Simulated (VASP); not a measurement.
Input of a VASP 6.6.1 run:

Contents of INCAR:

```
PREC     = Accurate       # precision mode
ENCUT    = 520            # plane-wave cutoff, eV
EDIFF    = 1E-6           # SCF threshold, eV
ISMEAR   = 0              # smearing method
SIGMA    = 0.15           # smearing width, eV
LREAL    = F              # projectors in reciprocal space
LASPH    = T              # aspherical terms in the spheres
NELM     = 80             # most SCF steps
ALGO     = Normal         # electronic algorithm
ISIF     = 2              # what is computed and relaxed
LWAVE    = F              # write WAVECAR
LCHARG   = T              # write CHGCAR
GGA      = PS             # functional
LELF     = T              # ELF
LVHAR    = T            
NBANDS   = 35             # bands
```

The input KPOINTS:

```
regular mesh
0
Gamma
  16 16 4
```

File POSCAR:

```
Hf2S
1.0
   -3.3465310252      0.0000000000      0.0000000000
   -1.6732655126     -2.8981808824      0.0000000000
    0.0000000000      0.0000000000     12.1642358425
Hf S
4 2
Direct
    0.6666666667      0.6666666667      0.3822328141
    0.3333333333      0.3333333333      0.8616807627
    0.6666666667      0.6666666667      0.0972151345
    0.3333333333      0.3333333333      0.5766630831
    0.0000000000      1.0000000000      0.2397239743
    0.0000000000      0.0000000000      0.7191719229
```

Potentials or basis: VASP PAW PBE potentials, release 64 (Hf_pv, S).

Launch:

```bash
$ cat potpaw_PBE.64/Hf_pv/POTCAR potpaw_PBE.64/S/POTCAR > POTCAR
$ mpirun -np 1 vasp_std > vasp.out
```

(1) What does it give for the largest force?

(2) Estimate the band gap on the k mesh.

(3) Predict the pressure.

Answers

(1) 1.151 eV/Å.

(2) zero (bands 26 and 27 overlap by 1.12 eV).

(3) -4.9 GPa.

Caveat: the cell differs from its parent crystal (the distance across one plane changed); the cell stands under tension; the PAW data sets were made with another functional, which shifts forces and pressure a little; spin-orbit coupling is left out, which moves the levels of the heavy elements.

The PBEsol single point behind this (6 atoms in its input) took 20 min of wall time on one MPI rank of Intel Xeon Platinum 8175M (Skylake/Cascade Lake). The host was shared with other jobs.
